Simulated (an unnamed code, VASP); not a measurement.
## One calculation of Cd, two programs

INCAR

```
SYSTEM = Cd
PREC     = Accurate       ! precision mode
ENCUT    = 500            ! plane-wave cutoff, eV
EDIFF    = 1E-6           ! SCF threshold, eV
ISMEAR   = 0              ! smearing method
SIGMA    = 0.15           ! smearing width, eV
LREAL    = .False.        ! projectors in reciprocal space
LASPH    = .True.         ! aspherical terms in the spheres
NELM     = 120            ! most SCF steps
ALGO     = Normal         ! electronic algorithm
ISIF     = 2              ! what is computed and relaxed
LWAVE    = .False.        ! write WAVECAR
LCHARG   = .False.        ! write CHGCAR
GGA      = PE             ! functional
NBANDS   = 19             ! bands
GGA_COMPAT= .False.
```

Contents of KPOINTS:

```
regular mesh
0
Gamma
  18 18 8
  0 0 0
```

Contents of POSCAR:

```
Cd
1.0
    2.9788725081      0.0000000000      0.0000000000
   -1.4894362540      2.5797792666      0.0000000000
    0.0000000000      0.0000000000      5.3367675000
Cd
2
Direct
    0.3333333333      0.6666666667      0.2500000000
    0.6666666667      0.3333333333      0.7500000000
```

Input for the unnamed code:

```yaml
crystal:
  lattice:
    - [2.9788725081, 0.0, 0.0]
    - [-1.489436254, 2.5797792666, 0.0]
    - [0.0, 0.0, 5.3367675]
  atoms:
    - { symbol: Cd, position: [0.3333333333, 0.6666666667, 0.25] }
    - { symbol: Cd, position: [0.6666666667, 0.3333333333, 0.75] }
basis:
  ecutwfc: 420
kpoints:
  mp_grid: { grid: [18, 18, 8] }
hamiltonian:
  xc: pbe
scf:
  occupations: { method: gaussian, width: 0.15 }
output:
  forces: true
  stress: true
  eigenvalues: true
  write_density: true
  write_potential: true
  elf: true
  volumetric_format: npy
```

Change from the starting cell: strain +0.000 along x and y, -0.050 along z, atoms carried along.

Alike in both runs: task single point; functional PBE; k mesh 18 × 18 × 8; occupations gaussian, width 0.15 eV; no spin polarisation.

```csv
,VASP,unnamed code
version,VASP 6.6.1,unnamed code
potentials or method,"VASP PAW PBE potentials, release 64 (Cd)","scalar-relativistic, plane waves, PAW"
plane-wave cutoff (eV),500,420
valence electrons in the cell,24,40
```

```csv
,VASP,unnamed code,unnamed code less VASP
gap on the k mesh at the Fermi level (eV),none,none,-
pressure (GPa),6.3,5.8,-0.41
"traceless stress, the component that is largest in VASP (GPa)",0.23,0.34,+0.107
```

A gap of «none» marks a metal or a gap that the smearing closes. VASP's potentials hold 24 valence electrons a cell and the unnamed code's 40, so a difference there can come from the potentials and not from the codes.

Time and hardware:

|  | unnamed code | VASP |
| --- | --- | --- |
| wall time | 8.1 s | not given |
| run on | 1 thread | 1 core |
| processor | Arm Neoverse V2 | Intel Xeon Platinum 8488C (Sapphire Rapids) |
| launch command | `dft run input.yaml --threads 1 --pin off --max-ram 2560MiB --backend cpu --events-out ev --progress --plain --runs-dir out` | `mpirun -np 1 vasp_std > vasp.out` |

Each time is that of a single run on a host shared with other jobs, which can slow it. A run may also have computed things that aren't shown. The unnamed code was a development build. These times show the scale of the cost.
